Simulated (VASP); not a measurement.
# Ag (Pm-3m) in VASP: further runs

The runs below take Ag through single point, relaxation of cell and atoms, with PBEsol.

Program: VASP 6.6.1. These are calculated values, not measurements. Logs are shortened: lines on timing, memory, paths and dates and some standing lists are left out, and cuts for length are marked.

### Step 1. The cell of the first run

It takes space group Pm-3m (No. 221, cubic). The conventional cell has a = 2.432 Å, b = 2.432 Å, c = 2.432 Å, α = 90.00°, β = 90.00°, γ = 90.00°. Within 3.2 Å of Ag (site symmetry m-3m) lie 6 Ag at 2.43 Å.

This isn't the form of Ag at room conditions, which is fcc.

### Step 2. Single point, PBEsol

The input, INCAR:

```
SYSTEM = Ag
PREC = Accurate
ENCUT = 500
EDIFF = 1E-6
ISMEAR = -1
SIGMA = 0.05
LREAL = .False.
LASPH = .True.
NELM = 120
ALGO = Normal
ISIF = 2
LWAVE = .False.
LCHARG = .True.
GGA = PS
LELF = .True.
LVHAR = .True.
NBANDS = 12
GGA_COMPAT = .False.
```

The input, KPOINTS:

```
Automatic mesh
0
Gamma
  15 15 15
  0 0 0
```

The input, POSCAR:

```
Ag
1.0
    2.4318016630      0.0000000000      0.0000000000
    0.0000000000      2.4318016630      0.0000000000
    0.0000000000      0.0000000000      2.4318016630
Ag
1
Direct
    0.0000000000      0.0000000000      0.0000000000
```

Potentials or basis: VASP PAW PBE potentials, release 64 (Ag).

On the command line:

```bash
$ cat potpaw_PBE.64/Ag/POTCAR > POTCAR
$ mpirun -np 1 vasp_std > vasp.out
```

OUTCAR:

```text
SYSTEM = Ag
   PREC = Accurate
   ENCUT = 500
   EDIFF = 1E-6
   ISMEAR = -1
   LREAL = .False.
   LASPH = .True.
   NELM = 120
   ISIF = 2
   GGA = PS

 ion  position               nearest neighbor table
   1  0.000  0.000  0.000-

  LATTYP: Found a simple cubic cell.
 ALAT       =     2.4318016630

  Lattice vectors:

 A1 = (   2.4318016630,   0.0000000000,   0.0000000000)
 A2 = (   0.0000000000,   2.4318016630,   0.0000000000)
 A3 = (   0.0000000000,   0.0000000000,   2.4318016630)

Analysis of symmetry for initial positions (statically):
=====================================================================
 Subroutine PRICEL returns:
 Original cell was already a primitive cell.

 Routine SETGRP: Setting up the symmetry group for a
 simple cubic supercell.

 Subroutine GETGRP returns: Found 48 space group operations
 (whereof 48 operations were pure point group operations)
 out of a pool of 48 trial point group operations.

The static configuration has the point symmetry O_h .

Analysis of symmetry for dynamics (positions and initial velocities):
=====================================================================
 Subroutine PRICEL returns:
 Original cell was already a primitive cell.

 Routine SETGRP: Setting up the symmetry group for a
 simple cubic supercell.

 Subroutine GETGRP returns: Found 48 space group operations
 (whereof 48 operations were pure point group operations)
 out of a pool of 48 trial point group operations.

The dynamic configuration has the point symmetry O_h .

 Subroutine INISYM returns: Found 48 space group operations
 (whereof 48 operations are pure point group operations),
 and found     1 'primitive' translations

----------------------------------------------------------------------------------------

                                     Primitive cell

  volume of cell :      14.3808

  direct lattice vectors                    reciprocal lattice vectors
     2.431801663  0.000000000  0.000000000     0.411217747  0.000000000  0.000000000
     0.000000000  2.431801663  0.000000000     0.000000000  0.411217747  0.000000000
     0.000000000  0.000000000  2.431801663     0.000000000  0.000000000  0.411217747

  length of vectors
     2.431801663  2.431801663  2.431801663     0.411217747  0.411217747  0.411217747

  position of ions in fractional coordinates (direct lattice)
     0.000000000  0.000000000  0.000000000

  ion indices of the primitive-cell ions
   primitive index   ion index
                 1           1

----------------------------------------------------------------------------------------

 KPOINTS: Automatic mesh

Automatic generation of k-mesh.
 Grid dimensions read from file:
 generate k-points for:   15   15   15

 Generating k-lattice:

  Cartesian coordinates                     Fractional coordinates (reciprocal lattice)
     0.027414516  0.000000000  0.000000000     0.066666667  0.000000000  0.000000000
     0.000000000  0.027414516  0.000000000     0.000000000  0.066666667  0.000000000
     0.000000000  0.000000000  0.027414516     0.000000000  0.000000000  0.066666667

  Length of vectors
     0.027414516  0.027414516  0.027414516

  Shift w.r.t. Gamma in fractional coordinates (k-lattice)
     0.000000000  0.000000000  0.000000000

 Subroutine IBZKPT returns following result:
 ===========================================

 Found    120 irreducible k-points:

 Following reciprocal coordinates:
            Coordinates               Weight
  0.000000  0.000000  0.000000      1.000000
  0.066667  0.000000  0.000000      6.000000
  0.133333  0.000000  0.000000      6.000000
  0.200000  0.000000  0.000000      6.000000
  0.266667  0.000000  0.000000      6.000000
  0.333333  0.000000  0.000000      6.000000
[... 16 lines left out ...]
  0.266667  0.200000  0.000000     24.000000
  0.333333  0.200000  0.000000     24.000000
 [... further k-points ...]
   k-points           NKPTS =    120   k-points in BZ     NKDIM =    120   number of bands    NBANDS=     12
   number of dos      NEDOS =    301   number of ions     NIONS =      1
   total plane-waves  NPLWV =   5832
   dimension x,y,z NGX =    18 NGY =   18 NGZ =   18
   dimension x,y,z NGXF=    36 NGYF=   36 NGZF=   36
   ions per type =               1
   NGX,Y,Z   is equivalent  to a cutoff of  12.31, 12.31, 12.31 a.u.
   NGXF,Y,Z  is equivalent  to a cutoff of  24.61, 24.61, 24.61 a.u.
 SYSTEM =  Ag
   PREC   = accura    normal or accurate (medium, high low for compatibility)
   ISTART =      0    job   : 0-new  1-cont  2-samecut
   ICHARG =      2    charge: 1-file 2-atom 10-const
   ISPIN  =      1    spin polarized calculation?
   LNONCOLLINEAR =      F non collinear calculations
   LSORBIT =      F    spin-orbit coupling
   LASPH  =      T    aspherical Exc in radial PAW
   ENCUT  =  500.0 eV  36.75 Ry    6.06 a.u.   4.43  4.43  4.43*2*pi/ulx,y,z
   NELM   =    120;   NELMIN=  2; NELMDL= -5     # of ELM steps
   EDIFF  = 0.1E-05   stopping-criterion for ELM
   LREAL  =      F    real-space projection
[... 7 lines left out ...]
   TEBEG  =    0.0;   TEEND  =   0.0 temperature during run
   PSTRESS=    0.0 pullay stress
   NELECT =      11.0000    total number of electrons
   NUPDOWN=      -1.0000    fix difference up-down
   EMIN   =  10.00;   EMAX   =-10.00  energy-range for DOS
   EFERMI =   0.00;   METHOD = LEGACY
   ISMEAR =    -1;   SIGMA  =   0.05  broadening in eV -4-tet -1-fermi 0-gaus
   EFERMI_NEDOS =   21; number of points for ismear=-14 and -15
   IALGO  =     38    algorithm
   IMIX   =      4    mixing-type and parameters
     AMIX     =   0.40;   BMIX     =  1.00
     AMIX_MAG =   1.60;   BMIX_MAG =  1.00
  volume/ion in A,a.u.               =      14.38        97.05
  Fermi-wavevector in a.u.,A,eV,Ry     =   1.497192  2.829283 30.498611  2.241585
  Thomas-Fermi vector in A             =   2.609112
   LORBIT       =      0    0 simple, 1 ext, 2 COOP (PROOUT), +10 PAW based schemes
   GGA     = PS    functional components
   LHFCALC =     F    Hartree Fock is set to
   AEXX    =    0.0000 exact exchange contribution
   IVDW    =     0    specifies the selected vdW correction
   LEPSILON=     F    determine dielectric tensor
   LRPA    =     F    only Hartree local field effects (RPA)
 non-spin polarized calculation
  energy-cutoff  :      500.00
  volume of cell :       14.38
 maximum number of plane-waves:       377
 NGX is ok and might be reduce to    18

 number of electron      10.9999992 magnetization

 Free energy of the ion-electron system (eV)
  ---------------------------------------------------
  ext. energy  EPLUGINS =         0.00000000
  ---------------------------------------------------
  free energy    TOTEN  =        -2.24797483 eV

  energy without entropy =       -2.24636751  energy(sigma->0) =       -2.24717117

 E-fermi :  10.6592     XC(G=0): -13.3515

 val. band max:       10.6349944252   @ k =   0.4000   0.2667   0.0667
 cond. band min:      10.6617169315   @ k =   0.3333   0.3333   0.1333
 fundamental gap:      0.0267225063
 Fermi energy:        10.6592365781

 k-point     1 :       0.0000    0.0000    0.0000
  band No.  band energies     occupation
      1       1.8031      2.00000
      2       2.7590      2.00000
      3       2.7590      2.00000
      4       8.1165      2.00000
      5       8.1165      2.00000
      6       8.1165      2.00000
      7      27.4197      0.00000
      8      27.4197      0.00000
      9      27.4197      0.00000
     10      34.6007      0.00000
     11      34.6007      0.00000
     12      35.1451      0.00000

 k-point     2 :       0.0667    0.0000    0.0000
  band No.  band energies     occupation
      1       1.9345      2.00000
      2       2.7817      2.00000
      3       2.8740      2.00000
      4       8.0243      2.00000
      5       8.0243      2.00000
      6       8.1239      2.00000
      7      26.3614      0.00000
      8      27.6425      0.00000
      9      27.6425      0.00000
     10      34.2071      0.00000
     11      34.8068      0.00000
     12      36.1679      0.00000

 k-point     3 :       0.1333    0.0000    0.0000
  band No.  band energies     occupation
      1       2.2633      2.00000
      2       2.8464      2.00000
      3       3.2671      2.00000
      4       7.7711      2.00000
      5       7.7711      2.00000
      6       8.1448      2.00000
      7      24.2155      0.00000
      8      28.2824      0.00000
      9      28.2824      0.00000
     10      33.2412      0.00000
     11      34.7768      0.00000
     12      38.8207      0.00000
[... 286 lines left out ...]
 k-point    23 :       0.2667    0.2000    0.0000
  band No.  band energies     occupation
      1       3.3102      2.00000
      2       4.3294      2.00000
      3       4.9470      2.00000
      4       7.1188      2.00000
      5       7.1964      2.00000
      6       7.5638      2.00000
      7      20.6970      0.00000
      8      24.2664      0.00000
      9      31.6898      0.00000
     10      32.3524      0.00000
     11      36.6057      0.00000
     12      40.3263      0.00000

 k-point    24 :       0.3333    0.2000    0.0000
  band No.  band energies     occupation
      1       3.4835      2.00000
      2       4.4096      2.00000
      3       5.2146      2.00000
      4       6.7884      2.00000
      5       7.6062      2.00000
      6       8.1765      2.00000
      7      18.4931      0.00000
      8      25.2533      0.00000
      9      30.9841      0.00000
     10      33.7369      0.00000
     11      34.6897      0.00000
     12      40.4366      0.00000

 [... further k-points ...]

------------------------ aborting loop because EDIFF is reached ----------------------------------------

  FORCE on cell =-STRESS in cart. coord.  units (eV):
  Direction    XX          YY          ZZ          XY          YZ          ZX
  --------------------------------------------------------------------------------------
  -------------------------------------------------------------------------------------
  Total        5.3112389      5.3112389      5.3112389     -0.0000000      0.0000000      0.0000000
  in kB      591.7277948    591.7277948    591.7277948     -0.0000000      0.0000000      0.0000000
  external PRESSURE =     591.7277948 kB  Pullay stress =       0.0000000 kB

 VOLUME and BASIS-vectors are now :
 -----------------------------------------------------------------------------
  energy-cutoff  :      500.00
  volume of cell :       14.38
      direct lattice vectors                 reciprocal lattice vectors
     2.431801663  0.000000000  0.000000000     0.411217747  0.000000000  0.000000000
     0.000000000  2.431801663  0.000000000     0.000000000  0.411217747  0.000000000
     0.000000000  0.000000000  2.431801663     0.000000000  0.000000000  0.411217747

 POSITION                                       TOTAL-FORCE (eV/Angst)
 -----------------------------------------------------------------------------------
      0.00000      0.00000      0.00000         0.000000      0.000000      0.000000
 -----------------------------------------------------------------------------------
    total drift:                               -0.000000      0.000000      0.000000

  FREE ENERGIE OF THE ION-ELECTRON SYSTEM (eV)
  ---------------------------------------------------
  free  energy   TOTEN  =        -2.2479748317 eV

  energy  without entropy=       -2.2463675109  energy(sigma->0) =       -2.24717117
```

Wall time 9 s (1 thread of Intel Xeon (Emerald Rapids), shared host); peak memory 0.13 GiB.

What came out:

```yaml
Free_energy: -2.2480 eV
Pressure: 59.2 GPa
Band_gap_on_the_k_mesh: zero (an odd number of electrons rules out a gap without spin polarisation)
```

Levels at points of the mesh, in eV from the Fermi level:
| k point | band 4 | band 5 | band 6 | band 7 | band 8 | band 9 |
| --- | --- | --- | --- | --- | --- | --- |
| (0.00, 0.00, 0.00) | -2.54 | -2.54 | -2.54 | 16.76 | 16.76 | 16.76 |

Caveat: the cell stands under pressure; the PAW data sets were made with another functional, which shifts forces and pressure a little.

### Step 3. Relaxation of cell and atoms, PBEsol

This run uses another cell than the first one, of 18.82 Å³/atom.

The input, INCAR:

```
  PREC = Accurate
  ENCUT = 500
  EDIFF = 1E-7
  ISMEAR = -1
  SIGMA = 0.05
  LREAL = False
  LASPH = True
  NELM = 120
  ALGO = Normal
  ISIF = 3
  LWAVE = False
  LCHARG = False
  GGA = PS
  IBRION = 2
  NSW = 50
  EDIFFG = -0.02
  GGA_COMPAT = False
  NELMIN = 4
```

The input, KPOINTS:

```
Automatic mesh
0
Gamma
  15 15 15
```

The input, POSCAR:

```
Ag
1.0
    2.6600000000      0.0000000000      0.0000000000
    0.0000000000      2.6600000000      0.0000000000
    0.0000000000      0.0000000000      2.6600000000
Ag
1
Direct
    0.0000000000      0.0000000000      0.0000000000
```

Potentials or basis: VASP PAW PBE potentials, release 64 (Ag).

On the command line:

```bash
$ cat potpaw_PBE.64/Ag/POTCAR > POTCAR
$ mpirun -np 1 vasp_std > vasp.out
```

Run time: 22 s. Hardware: 1 thread of Intel Xeon 8481C, shared host; peak memory 0.14 GiB.

The run converged. Its results:

```yaml
Free_energy: -2.9123 eV
Relaxed_volume: 19.32 Å³/atom
Relaxed_cell: a = 2.683 Å, b = 2.683 Å, c = 2.683 Å, α = 90.00°, β = 90.00°, γ = 90.00°
Space_group_after_relaxing_to_0.1_Å: Pm-3m (No. 221)
Energy_gained_by_relaxing: 3.7 meV/atom
Ionic_steps: 3
Pressure_after_relaxing: 0.0 GPa
Band_gap_on_the_k_mesh: zero (an odd number of electrons rules out a gap without spin polarisation)
```

Step by step:
```
step  energy change (eV)  largest force (eV/Å)  pressure (GPa)  volume (Å³)
   1              0.0000                0.0000            2.45        18.82
   2             -0.0025                0.0000           -1.29        19.62
   3             -0.0037                0.0000            0.01        19.32
```

Final structure:
```xyz
1
Lattice="2.6832 0.0000 0.0000 0.0000 2.6832 0.0000 0.0000 0.0000 2.6832" Properties=species:S:1:pos:R:3 pbc="T T T"
Ag    0.0000    0.0000    0.0000
```

Levels at points of the mesh, in eV from the Fermi level:
```
           k point  band 2  band 3  band 4  band 5  band 6  band 7  band 8  band 9
(0.00, 0.00, 0.00)   -5.99   -5.99   -2.67   -2.67   -2.67   14.47   14.47   14.47
```

Caveat: the PAW data sets were made with another functional, which shifts forces and pressure a little.

### Step 4. Single point, PBEsol

This run uses another cell than the first one, of 16.67 Å³/atom.

The input, INCAR:

```
ALGO = Normal ; EDIFF = 1E-6
ENCUT = 500 ; GGA = PS
GGA_COMPAT = False ; ISIF = 2
ISMEAR = -1 ; LASPH = True
LCHARG = False ; LREAL = False
LWAVE = False ; NBANDS = 12
NELM = 120 ; PREC = Accurate
SIGMA = 0.05
```

The input, KPOINTS:

```
k-points
0
Gamma
  15 15 15
```

The input, POSCAR:

```
Ag
1.0
    2.5545523750      0.0000000000      0.0000000000
    0.0000000000      2.5545523750      0.0000000000
    0.0000000000      0.0000000000      2.5545523750
Ag
1
Direct
    0.0000000000      0.0000000000      0.0000000000
```

On the command line:

```bash
$ cat potpaw_PBE.64/Ag/POTCAR > POTCAR
$ mpirun -np 1 vasp_std > vasp.out
```

It took 14 s on 1 thread of Intel Xeon 8481C, shared host; peak memory 0.14 GiB.

The run converged. Its results:

| Property | Result |
| --- | --- |
| Free energy | -2.7739 eV |
| Pressure | 19.6 GPa |
| Band gap on the k mesh | zero (an odd number of electrons rules out a gap without spin polarisation) |

Levels at points of the mesh, in eV from the Fermi level:
| k point | band 4 | band 5 | band 6 | band 7 | band 8 | band 9 |
| --- | --- | --- | --- | --- | --- | --- |
| (0.00, 0.00, 0.00) | -2.57 | -2.57 | -2.57 | 15.65 | 15.65 | 15.65 |

Caveat: the cell stands under pressure; the PAW data sets were made with another functional, which shifts forces and pressure a little.

### Step 5. Relaxation of cell and atoms, PBEsol, target pressure 40 GPa, at which the enthalpy is minimised

This run uses another cell than the first one, of 18.82 Å³/atom.

The input, INCAR:

```
PREC = Accurate
ENCUT = 500
EDIFF = 1E-7
ISMEAR = -1
SIGMA = 0.05
LREAL = False
LASPH = True
NELM = 120
ALGO = Normal
ISIF = 3
LWAVE = False
LCHARG = False
GGA = PS
IBRION = 2
NSW = 50
EDIFFG = -0.02
PSTRESS = 400.0
GGA_COMPAT = False
NELMIN = 4
```

The input, KPOINTS:

```
Automatic mesh
0
Gamma
  15 15 15
```

The input, POSCAR:

```
Ag
1.0
    2.6600000000      0.0000000000      0.0000000000
    0.0000000000      2.6600000000      0.0000000000
    0.0000000000      0.0000000000      2.6600000000
Ag
1
Direct
    0.0000000000      0.0000000000      0.0000000000
```

On the command line:

```bash
$ cat potpaw_PBE.64/Ag/POTCAR > POTCAR
$ mpirun -np 1 vasp_std > vasp.out
```

Run time: 38 s. Hardware: 1 thread of Intel Xeon 8481C, shared host; peak memory 0.15 GiB.

The run converged. Its results:

```
Free energy                                                : -2.5190 eV
Relaxed volume                                             : 15.25 Å³/atom
Relaxed cell                                               : a = 2.480 Å, b = 2.480 Å, c = 2.480 Å, α = 90.00°, β = 90.00°, γ = 90.00°
Space group after relaxing (to 0.1 Å)                      : Pm-3m (No. 221)
Energy change on relaxing (the run minimises the enthalpy) : +389.6 meV/atom
Ionic steps                                                : 5
Pressure after relaxing                                    : 40.2 GPa
Band gap on the k mesh                                     : zero (an odd number of electrons rules out a gap without spin polarisation)
```

Step by step:
| step | energy change (eV) | largest force (eV/Å) | pressure (GPa) | volume (Å³) |
| --- | --- | --- | --- | --- |
| 1 | 0.0000 | 0.0000 | 2.45 | 18.82 |
| 2 | 7.2112 | 0.0000 | 482.88 | 9.18 |
| 3 | 0.2639 | 0.0000 | 30.56 | 15.83 |
| 4 | 0.3206 | 0.0000 | 34.98 | 15.55 |
| 5 | 0.3896 | 0.0000 | 40.16 | 15.25 |

Final structure:
```xyz
1
Lattice="2.4801 0.0000 0.0000 0.0000 2.4801 0.0000 0.0000 0.0000 2.4801" Properties=species:S:1:pos:R:3 pbc="T T T"
Ag    0.0000    0.0000    0.0000
```

Levels at points of the mesh, in eV from the Fermi level:
| k point | band 2 | band 3 | band 4 | band 5 | band 6 | band 7 | band 8 | band 9 |
| --- | --- | --- | --- | --- | --- | --- | --- | --- |
| (0.00, 0.00, 0.00) | -7.42 | -7.42 | -2.54 | -2.54 | -2.54 | 16.33 | 16.33 | 16.33 |

Caveat: the cell is relaxed towards a set pressure, so the run minimises the enthalpy, not the energy; the volume moved by over 15 % at a fixed basis, so the end points are rough; the PAW data sets were made with another functional, which shifts forces and pressure a little.

### Step 6. The runs side by side

| task | cell | gap on the mesh (eV) | pressure (GPa) |
| --- | --- | --- | --- |
| single point | a = 2.432 Å, 1 atom | none | 59.2 |
| relaxation of cell and atoms | relaxed from a = 2.660 Å, 1 atom | none | 0.0 |
| single point | a = 2.555 Å, 1 atom | none | 19.6 |
| relaxation of cell and atoms | relaxed to 40 GPa from a = 2.660 Å, 1 atom | none | 40.2 |

Alike in all rows: level PBEsol; potentials or basis VASP PAW PBE potentials, release 64 (Ag); no spin polarisation; k mesh 15 × 15 × 15; cutoff (eV) 500; smearing fermi-dirac 0.05 eV.

Caveats: the PAW data sets were made with another functional, which shifts forces and pressure a little; the cell stands under pressure (at least some runs); the cell is relaxed towards a set pressure, so the run minimises the enthalpy, not the energy (at least some runs); the volume moved by over 15 % at a fixed basis, so the end points are rough (at least some runs).

Total energies depend on the potentials used, so only differences within one code and one set of settings carry meaning.

The gap in the log of VASP goes by the Fermi energy; the results here count the filled bands.